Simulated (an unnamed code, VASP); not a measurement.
## Two plane-wave programs on HC33

```
C H
1.0
     9.86400    0.00000    0.00000
    -4.93200    8.54247    0.00000
     0.00000    0.00000   11.00000
C H
33 1
Direct
  0.00134 0.99848 0.08966
  0.16593 0.07906 0.09711
  0.99426 0.24638 0.10733
  0.16855 0.33817 0.13435
  0.00061 0.50001 0.08600
  0.16907 0.58410 0.08752
  0.00104 0.74929 0.07910
  0.16715 0.83251 0.07960
  0.24974 0.99916 0.08654
  0.41829 0.08358 0.08687
  0.25516 0.24636 0.13798
  0.42187 0.33538 0.09662
  0.25296 0.50365 0.09745
  0.41654 0.58339 0.08797
  0.25162 0.74998 0.08026
  0.41784 0.83312 0.08055
  0.50122 0.00086 0.08206
  0.66771 0.08351 0.08127
  0.50187 0.25072 0.08614
  0.66787 0.33358 0.07845
  0.50114 0.49840 0.08747
  0.66779 0.58236 0.07900
  0.50025 0.74962 0.08044
  0.66748 0.83218 0.07926
  0.75060 0.99829 0.08206
  0.91563 0.08000 0.09144
  0.75048 0.25002 0.07936
  0.91628 0.33414 0.08636
  0.75098 0.49956 0.07820
  0.91791 0.58235 0.07954
  0.75090 0.74917 0.07855
  0.91728 0.83180 0.08026
  0.06305 0.29739 0.24208
  0.26738 0.23065 0.23769
```

Alike in both runs: functional PBEsol; k mesh 2 × 2 × 1; occupations gaussian, width 0.05 eV; collinear spin.

The unnamed code relaxed the structure, and its values are those at the end. VASP's run is a single point on that final structure, the one shown.

|  | VASP | unnamed code |
| --- | --- | --- |
| version | VASP 6.6.1 | unnamed code |
| potentials or method | VASP PAW PBE potentials, release 64 (C, H) | scalar-relativistic, plane waves, PAW |
| plane-wave cutoff (eV) | 520 | 420 |
| valence electrons in the cell | 133 | 133 |

The unnamed code gave:

| Quantity | Value |
| --- | --- |
| rms of the force components (eV/Å) | 0.006 |
| net moment per atom (μB) | 0.02 |
| size of the moment on the site where the two differ most (μB) | 0.18 |

What did VASP give for the same quantities?

rms of the force components (eV/Å): 0.018; net moment per atom (μB): 0.02; size of the moment on the site where the two differ most (μB): 0.24.

VASP's potentials were made for PBE, not for PBEsol. Site moments also hang on the region over which each program counts them. The unnamed code's warnings: xc potential rough in thin density.

The k mesh is coarse, so the values compare programs but aren't converged.

Cost of the runs:

|  | unnamed code | VASP |
| --- | --- | --- |
| wall time | 76 s | not given |
| run on | 4 threads | 4 cores (one MPI rank each) |
| processor | Intel Xeon 6975P-C (Granite Rapids) | Intel Xeon Platinum 8375C (Ice Lake) |
| launch command | `dft run input.yaml --threads 4 --pin off --max-ram 10240MiB --backend cpu --events-out ev --progress --plain --runs-dir out` | `mpirun -np 4 vasp_std > vasp.out` |

Each run was timed once on a shared host, so it is rough. The unnamed code's time covers its whole relaxation, of 8 steps. The unnamed code was a development build. These times show the scale of the cost.
